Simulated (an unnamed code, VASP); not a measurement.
**Two plane-wave programs on InSe2**

```
CELL_PARAMETERS angstrom
3.83262 0.00000 0.00000
0.00000 3.83262 0.00000
0.00000 0.00000 9.33914
ATOMIC_POSITIONS crystal
In 0.06907 0.50000 0.70513
In 0.56907 0.00000 0.29487
Se 0.05613 0.50000 0.36700
Se 0.55613 0.00000 0.63300
Se 0.84345 0.00000 0.01927
Se 0.34345 0.50000 0.98073
```

Change from the starting cell: mode 1 frozen in at +0.180 Å and mode 2 at -0.600 Å (largest displacements).

Alike in both runs: task single point; functional PBEsol; k mesh 10 × 10 × 4; occupations gaussian, width 0.15 eV; no spin polarisation.

```csv
,VASP,unnamed code
version,VASP 6.6.1,unnamed code
potentials or method,"VASP PAW PBE potentials, release 64 (In_d, Se)","scalar-relativistic, plane waves, PAW"
plane-wave cutoff (eV),500,420
valence electrons in the cell,50,90
```

VASP gave:

| Item | Value |
| --- | --- |
| gap on the k mesh at the Fermi level (eV) | none |
| pressure (GPa) | 1.3 |
| traceless stress, the component that is largest in VASP (GPa) | -1.44 |
| rms of the force components (eV/Å) | 0.214 |

Question: What did the unnamed code give for the same quantities?

Answer: gap on the k mesh at the Fermi level (eV): none; pressure (GPa): 1.2; traceless stress, the component that is largest in VASP (GPa): -1.46; rms of the force components (eV/Å): 0.213.

VASP's potentials were made for PBE, not for PBEsol, and the unnamed code warns of the same on its side. Atom by atom the forces differ by 0.002 eV/Å (rms over components). A gap of «none» marks a metal or a gap that the smearing closes. With one functional, cell and mesh, what is left measures potentials, basis and numerics. VASP's potentials hold 50 valence electrons a cell and the unnamed code's 90, so a difference there can come from the potentials and not from the codes.

Run times:

- unnamed code: 23 s of wall time on 4 threads of an Arm Neoverse V2, started by `dft run input.yaml --threads 4 --pin off --max-ram 8192MiB --backend cpu --events-out ev --progress --plain --runs-dir out`.

Each time is that of a single run on a shared host, so it is rough. A time includes anything else that the run computed. The unnamed code was a development build. These times show the scale of the cost.
